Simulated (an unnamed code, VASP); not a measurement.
## One calculation of SiO2, two programs

```xyz
6
Lattice="4.4095 0.0000 0.0000 0.0000 4.4095 0.0000 0.0000 0.0000 2.4821" Properties=species:S:1:pos:R:3 pbc="T T T"
Si    2.2048    2.2048    1.2411
Si    0.0000    0.0000    0.0000
O     3.0558    3.0558    0.0000
O     0.8511    3.5584    1.2411
O     1.3537    1.3537    0.0000
O     3.5584    0.8511    1.2411
```

Alike in both runs: task single point; functional PBE; k mesh 6 × 6 × 10; occupations gaussian, width 0.05 eV; no spin polarisation.

|  | VASP | unnamed code |
| --- | --- | --- |
| version | VASP 6.6.1 | unnamed code |
| potentials or method | VASP PAW PBE potentials, release 64 (Si, O) | scalar-relativistic, plane waves, PAW |
| plane-wave cutoff (eV) | 520 | 520 |
| valence electrons in the cell | 32 | 32 |

```tsv
	VASP	unnamed code	unnamed code less VASP
gap on the k mesh at the Fermi level (eV)	5.26	5.29	+0.029
least direct gap on the mesh (eV)	5.26	5.29	+0.029
pressure (GPa)	9.5	9.1	-0.37
traceless stress, the component that is largest in VASP (GPa)	42.10	41.32	-0.777
rms of the force components (eV/Å)	0.408	0.433	+0.0249
```

Atom by atom the forces differ by 0.025 eV/Å (rms over components).

Run times:

|  | VASP | unnamed code |
| --- | --- | --- |
| wall time | not given | 5 s |
| run on | 1 core | 2 threads |
| processor | AMD EPYC 9R45 (Zen 5) | Arm Neoverse N1 |
| launch command | `mpirun -np 1 vasp_std > vasp.out` | `dft run input.yaml --threads 2 --pin off --max-ram 4096MiB --backend cpu --events-out ev --progress --plain --runs-dir out` |

Each time is that of a single run on a shared host, so it is rough. A run may also have computed things that aren't shown. The unnamed code was a development build.
